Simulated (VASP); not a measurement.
# H3C2N in VASP: further runs

Runs on H3C2N. Level: PBEsol. Tasks: single point.

Everything below comes from runs of VASP 6.6.1. Logs are shortened: lines on timing, memory, paths and dates and some standing lists are left out, and cuts for length are marked.

### 1 The cell of the first run

The cell holds a disordered packing, 36 atoms: a = 8.052 Å, b = 8.052 Å, c = 8.052 Å, α = 90.00°, β = 90.00°, γ = 90.00°.

### 2 Single point, PBEsol

INCAR reads:

```
PREC = Accurate
ENCUT = 520
EDIFF = 1E-6
ISMEAR = -1
SIGMA = 0.02
LREAL = Auto
LASPH = T
NELM = 120
ALGO = Normal
ISIF = 2
LWAVE = F
LCHARG = T
GGA = PS
LELF = T
LVHAR = T
NBANDS = 72
GGA_COMPAT = F
```

KPOINTS reads:

```
Automatic mesh
0
Gamma
  1 1 1
```

POSCAR reads:

```
H3C2N
1.0
    8.0517480000      0.0000000000      0.0000000000
    0.0000000000      8.0517480000      0.0000000000
    0.0000000000      0.0000000000      8.0517480000
C N H
12 6 18
Direct
    0.2067004581      0.9470241741      0.6600926904
    0.2358742474      1.1063436163      0.7383241502
    0.4046947321      0.5712051594      0.8943896406
    0.3777564822      0.5709691858      0.7133482071
    0.6366443659      0.5225449182      0.2957246054
    0.5219736137      0.4099979284      0.2186978529
    0.2458223978      0.9514331546      0.2224237520
    0.1395845970      0.8511443726      0.1255006987
    0.9243955474      0.4362282575      0.8701837166
    0.9083493423      0.2934021283      0.9813769631
    0.8618377028      0.0028441029      0.3861024960
    0.7439129988     -0.0261930701      0.5185333669
    0.2553110207      1.2390477198      0.7957154148
    0.3517621267      0.5828672234      0.5721738932
    0.4406496577      0.2933400300      0.1851150831
    0.0639488469      0.7787128956      0.0257459622
    0.8865652527      0.1893874473      1.0784614720
    0.6461329888     -0.0443009394      0.6193437748
    0.3131245538      0.9195394590      0.5852517987
    0.1893998670      0.8593910291      0.7569536453
    0.0985624488      0.9638528180      0.5687584857
    0.5102494514      0.6531873576      0.9323565516
    0.2890179872      0.6152825449      0.9378957215
    0.4123576644      0.4447978253      0.9391252682
    0.6709847352      0.6343218889      0.2265346605
    0.5913125945      0.5440433556      0.4172261725
    0.7549416599      0.4493061631      0.3128016426
    0.3366598160      1.0113704502      0.1356724031
    0.1908032889      1.0618936410      0.2779769064
    0.3148136280      0.8875960847      0.3171236854
    0.9989880458      0.5399076076      0.9302948875
    0.9936724299      0.3882386781      0.7637223619
    0.7886237870      0.4670662818      0.8474805719
    0.9574070127     -0.0867265096      0.3605676680
    0.8142828116      0.0370851149      0.2669855043
    0.9304190842      0.1119384263      0.4250505604
```

Potentials or basis: VASP PAW PBE potentials, release 64 (C, N, H).

Started as:

```sh
$ cat potpaw_PBE.64/C/POTCAR potpaw_PBE.64/N/POTCAR potpaw_PBE.64/H/POTCAR > POTCAR
$ mpirun -np 1 vasp_gam > vasp.out
```

OUTCAR:

```text
PREC = Accurate
   ENCUT = 520
   EDIFF = 1E-6
   ISMEAR = -1
   LREAL = Auto
   LASPH = T
   NELM = 120
   ISIF = 2
   GGA = PS

 ion  position               nearest neighbor table
   1  0.207  0.947  0.660-  20 1.06  19 1.07  21 1.15   2 1.45
   2  0.236  0.106  0.738-  13 1.17   1 1.45
   3  0.405  0.571  0.894-  23 1.06  24 1.08  22 1.12   4 1.47
   4  0.378  0.571  0.713-  14 1.16   3 1.47
   5  0.637  0.523  0.296-  26 1.06  25 1.09  27 1.13   6 1.43
   6  0.522  0.410  0.219-  15 1.18   5 1.43
   7  0.246  0.951  0.222-  30 1.07  29 1.09  28 1.12   8 1.41
   8  0.140  0.851  0.126-  16 1.16   7 1.41
   9  0.924  0.436  0.870-  32 1.09  33 1.14  31 1.14  10 1.46
  10  0.908  0.293  0.981-  17 1.16   9 1.46
  11  0.862  0.003  0.386-  35 1.07  34 1.07  36 1.08  12 1.45
  12  0.744  0.974  0.519-  18 1.14  11 1.45
  13  0.255  0.239  0.796-   2 1.17
  14  0.352  0.583  0.572-   4 1.16
  15  0.441  0.293  0.185-   6 1.18
  16  0.064  0.779  0.026-   8 1.16
  17  0.887  0.189  0.078-  10 1.16
[... 17 lines left out ...]
  35  0.814  0.037  0.267-  11 1.07
  36  0.930  0.112  0.425-  11 1.08

  LATTYP: Found a simple cubic cell.
 ALAT       =     8.0517480000

  Lattice vectors:

 A1 = (   8.0517480000,   0.0000000000,   0.0000000000)
 A2 = (   0.0000000000,   8.0517480000,   0.0000000000)
 A3 = (   0.0000000000,   0.0000000000,   8.0517480000)

Analysis of symmetry for initial positions (statically):
=====================================================================
 Subroutine PRICEL returns:
 Original cell was already a primitive cell.

 Routine SETGRP: Setting up the symmetry group for a
 simple cubic supercell.

 Subroutine GETGRP returns: Found  1 space group operations
 (whereof  1 operations were pure point group operations)
 out of a pool of 48 trial point group operations.

The static configuration has the point symmetry C_1 .

Analysis of symmetry for dynamics (positions and initial velocities):
=====================================================================
 Subroutine PRICEL returns:
 Original cell was already a primitive cell.

 Routine SETGRP: Setting up the symmetry group for a
 simple cubic supercell.

 Subroutine GETGRP returns: Found  1 space group operations
 (whereof  1 operations were pure point group operations)
 out of a pool of 48 trial point group operations.

The dynamic configuration has the point symmetry C_1 .

 Subroutine INISYM returns: Found  1 space group operations
 (whereof  1 operations are pure point group operations),
 and found     1 'primitive' translations

[... 145 lines left out ...]
   ISYM   =      2    0-nonsym 1-usesym 2-fastsym
   POTIM  = 0.5000    time-step for ionic-motion
   TEBEG  =    0.0;   TEEND  =   0.0 temperature during run
   PSTRESS=    0.0 pullay stress
   NELECT =      96.0000    total number of electrons
   NUPDOWN=      -1.0000    fix difference up-down
   EMIN   =  10.00;   EMAX   =-10.00  energy-range for DOS
   EFERMI =   0.00;   METHOD = LEGACY
   ISMEAR =    -1;   SIGMA  =   0.02  broadening in eV -4-tet -1-fermi 0-gaus
   EFERMI_NEDOS =   21; number of points for ismear=-14 and -15
   IALGO  =     38    algorithm
   IMIX   =      4    mixing-type and parameters
     AMIX     =   0.40;   BMIX     =  1.00
     AMIX_MAG =   1.60;   BMIX_MAG =  1.00
  volume/ion in A,a.u.               =      14.50        97.85
  Fermi-wavevector in a.u.,A,eV,Ry     =   0.930983  1.759303 11.792568  0.866729
  Thomas-Fermi vector in A             =   2.057429
   LORBIT       =      0    0 simple, 1 ext, 2 COOP (PROOUT), +10 PAW based schemes
   GGA     = PS    functional components
   LHFCALC =     F    Hartree Fock is set to
   AEXX    =    0.0000 exact exchange contribution
   IVDW    =     0    specifies the selected vdW correction
   LEPSILON=     F    determine dielectric tensor
   LRPA    =     F    only Hartree local field effects (RPA)
 non-spin polarized calculation
  energy-cutoff  :      520.00
  volume of cell :      522.00
 maximum number of plane-waves:      6999
 NGX is ok and might be reduce to    60

 number of electron      96.0000002 magnetization

 Free energy of the ion-electron system (eV)
  ---------------------------------------------------
  ext. energy  EPLUGINS =         0.00000000
  ---------------------------------------------------
  free energy    TOTEN  =      -223.44177942 eV

  energy without entropy =     -223.44177942  energy(sigma->0) =     -223.44177942

 E-fermi :  -4.0479     XC(G=0):  -6.1583

 val. band max:       -4.5370876847   @ k =   0.0000   0.0000   0.0000
 cond. band min:       1.6060023801   @ k =   0.0000   0.0000   0.0000
 fundamental gap:      6.1430900648
 Fermi energy:        -4.0479061670

 k-point     1 :       0.0000    0.0000    0.0000
  band No.  band energies     occupation
      1     -19.9537      2.00000
      2     -19.7045      2.00000
      3     -19.4580      2.00000
      4     -19.4122      2.00000
      5     -19.3745      2.00000
      6     -19.2775      2.00000
[... 52 lines left out ...]
     59       2.8799      0.00000
     60       3.0858      0.00000
 [bands above 60 left out]

------------------------ aborting loop because EDIFF is reached ----------------------------------------

  FORCE on cell =-STRESS in cart. coord.  units (eV):
  Direction    XX          YY          ZZ          XY          YZ          ZX
  --------------------------------------------------------------------------------------
  -------------------------------------------------------------------------------------
  Total        3.1523552      3.2090287      7.1717614     -2.2798304     -1.4053059     -3.4770606
  in kB        9.6755398      9.8494882     22.0123239     -6.9974951     -4.3133127    -10.6721598
  external PRESSURE =      13.8457839 kB  Pullay stress =       0.0000000 kB

 VOLUME and BASIS-vectors are now :
 -----------------------------------------------------------------------------
  energy-cutoff  :      520.00
  volume of cell :      522.00
      direct lattice vectors                 reciprocal lattice vectors
     8.051748000  0.000000000  0.000000000     0.124196634  0.000000000  0.000000000
     0.000000000  8.051748000  0.000000000     0.000000000  0.124196634  0.000000000
     0.000000000  0.000000000  8.051748000     0.000000000  0.000000000  0.124196634

 POSITION                                       TOTAL-FORCE (eV/Angst)
 -----------------------------------------------------------------------------------
      1.66430      7.62520      5.31490        -0.981535      2.099583     -1.140914
      1.89920      0.85625      5.94480         0.040250      1.229187      0.206481
      3.25850      4.59920      7.20140         0.892182      0.130797     -1.920107
      3.04160      4.59730      5.74370         0.675567      0.168198      1.271075
      5.12610      4.20740      2.38110         1.580745     -0.989183     -0.956620
      4.20280      3.30120      1.76090        -0.597425     -1.709422      0.114267
[... 28 lines left out ...]
      6.55640      0.29860      2.14970        -0.895715      0.247655     -0.858225
      7.49150      0.90130      3.42240         0.395886      0.748647      0.070742
 -----------------------------------------------------------------------------------
    total drift:                               -0.025464      0.017040      0.003022

  FREE ENERGIE OF THE ION-ELECTRON SYSTEM (eV)
  ---------------------------------------------------
  free  energy   TOTEN  =      -223.4417794167 eV

  energy  without entropy=     -223.4417794167  energy(sigma->0) =     -223.44177942
```

OSZICAR:

```text
N       E                     dE             d eps       ncg     rms          rms(c)
DAV:   1     0.695002487123E+03    0.69500E+03   -0.46914E+04   152   0.117E+03
DAV:   2    -0.149514078257E+03   -0.84452E+03   -0.79590E+03   192   0.265E+02
DAV:   3    -0.243227106832E+03   -0.93713E+02   -0.92917E+02   184   0.951E+01
DAV:   4    -0.245715408880E+03   -0.24883E+01   -0.24750E+01   176   0.184E+01
DAV:   5    -0.245791003502E+03   -0.75595E-01   -0.75497E-01   200   0.296E+00    0.268E+01
DAV:   6    -0.226992417311E+03    0.18799E+02   -0.35293E+01   168   0.181E+01    0.142E+01
DAV:   7    -0.223836463567E+03    0.31560E+01   -0.71068E+00   176   0.894E+00    0.699E+00
DAV:   8    -0.223414389162E+03    0.42207E+00   -0.13105E+00   176   0.425E+00    0.266E+00
DAV:   9    -0.223415692212E+03   -0.13030E-02   -0.20655E-01   184   0.156E+00    0.694E-01
DAV:  10    -0.223427943370E+03   -0.12251E-01   -0.22420E-02   168   0.652E-01    0.305E-01
DAV:  11    -0.223438082460E+03   -0.10139E-01   -0.10987E-02   160   0.405E-01    0.157E-01
DAV:  12    -0.223440674976E+03   -0.25925E-02   -0.15027E-03   168   0.187E-01    0.793E-02
DAV:  13    -0.223441714957E+03   -0.10400E-02   -0.18148E-03   160   0.186E-01    0.442E-02
DAV:  14    -0.223441766003E+03   -0.51046E-04   -0.40951E-04   176   0.814E-02    0.263E-02
DAV:  15    -0.223441783850E+03   -0.17847E-04   -0.11517E-04   160   0.429E-02    0.191E-02
DAV:  16    -0.223441777930E+03    0.59199E-05   -0.45835E-05   184   0.238E-02    0.577E-03
DAV:  17    -0.223441779181E+03   -0.12509E-05   -0.83096E-06   160   0.124E-02    0.330E-03
DAV:  18    -0.223441779417E+03   -0.23550E-06   -0.93398E-07   136   0.473E-03
   1 F= -.22344178E+03 E0= -.22344178E+03  d E =-.243804E-10
```

stdout:

```text
POSCAR found type information on POSCAR C N H
 POSCAR found :  3 types and      36 ions
 scaLAPACK will be used
 -----------------------------------------------------------------------------
|                                                                             |
|                                                                             |
|     You enforced a specific xc type in the INCAR file but a different       |
|     I HOPE YOU KNOW WHAT YOU ARE DOING!                                     |
|                                                                             |
 -----------------------------------------------------------------------------

 LDA part: xc-table for (Slater+PW92), standard interpolation
 POSCAR, INCAR and KPOINTS ok, starting setup
 FFT: planning ... GRIDC
 FFT: planning ... GRID_SOFT
 FFT: planning ... GRID
 WAVECAR not read
 entering main loop
```

Wall time 62 s (1 thread of Intel Xeon 8481C, shared host); peak memory 0.47 GiB.

Results:

```
Free energy            : -223.4418 eV
Pressure               : 1.4 GPa
Largest force          : 3.450 eV/Å
Band gap on the k mesh : 6.14 eV
```

Forces in eV/Å, atoms in the order of the input:
```
C   -0.982  2.100 -1.141
C    0.040  1.229  0.206
C    0.892  0.131 -1.920
C    0.676  0.168  1.271
C    1.581 -0.989 -0.957
C   -0.597 -1.709  0.114
C    1.013  1.222 -0.602
C   -0.277 -0.024 -0.561
C   -0.642 -0.574  1.009
C    0.314  1.129 -0.112
C   -0.078  0.530  1.337
C    2.053 -0.133 -2.770
N   -0.170 -1.239 -0.341
N   -0.102 -0.018 -0.596
N    0.546  1.211  0.038
N   -0.189 -0.268  0.137
N    0.020 -0.456  0.101
N   -2.113 -0.414  2.240
H    0.932 -0.490 -0.345
H   -0.533 -1.231  0.640
H    0.777 -0.489  1.181
H   -0.474 -0.351 -0.253
H   -1.256  0.822  1.037
H    0.331 -0.535  0.082
H   -0.281  0.204 -0.052
H   -0.638  0.774  1.353
H   -0.448  0.348 -0.219
H   -0.116 -0.265  0.241
H   -0.581  0.149  0.104
H    0.367 -0.694  0.554
H   -0.822 -0.585 -0.365
H   -0.100  0.291 -0.545
H    1.165  0.314 -0.358
H    0.188 -1.151  0.277
H   -0.896  0.248 -0.858
H    0.396  0.749  0.071
```

Stress tensor (GPa, compression positive):
```
 0.97 -0.70 -1.07
-0.70  0.98 -0.43
-1.07 -0.43  2.20
```

Caveat: the k points lie up to 0.78 Å⁻¹ apart; the PAW data sets were made with another functional, which shifts forces and pressure a little.

(Continued in part 2 of 2.)
